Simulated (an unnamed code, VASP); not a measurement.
**Be3Cd: VASP beside the unnamed code**

```
CELL_PARAMETERS angstrom
-1.79793 1.79793 3.57184
1.79793 -1.79793 3.57184
1.79793 1.79793 -3.57184
ATOMIC_POSITIONS crystal
Be 0.50000 0.50000 0.00000
Be 0.25000 0.75000 0.50000
Be 0.75000 0.25000 0.50000
Cd 0.00000 0.00000 0.00000
```

Alike in both runs: functional PBE; k mesh 18 × 18 × 18; occupations gaussian, width 0.1 eV; no spin polarisation.

The unnamed code relaxed the structure, and its values are those at the end. VASP's run is a single point on that final structure, the one shown.

```csv
,VASP,unnamed code
version,VASP 6.6.1,unnamed code
potentials or method,"VASP PAW PBE potentials, release 64 (Be, Cd)","scalar-relativistic, plane waves, PAW"
plane-wave cutoff (eV),520,420
valence electrons in the cell,18,26
```

|  | VASP | unnamed code | unnamed code less VASP |
| --- | --- | --- | --- |
| gap on the k mesh at the Fermi level (eV) | none | none | - |
| pressure (GPa) | 0.3 | 0.0 | -0.34 |

A gap of «none» marks a metal or a gap that the smearing closes. VASP's potentials hold 18 valence electrons a cell and the unnamed code's 26, so a difference there can come from the potentials and not from the codes.

Cost of the runs:

- unnamed code: 128 s of wall time on 1 thread of an Arm Neoverse V1, started by `dft run input.yaml --threads 1 --pin off --max-ram 2560MiB --backend cpu --events-out ev --progress --plain --runs-dir out`.

Each time is that of a single run on a host shared with other jobs, which can slow it. The unnamed code's time covers its whole relaxation, of 6 steps. The unnamed code was a development build. These times show the scale of the cost.
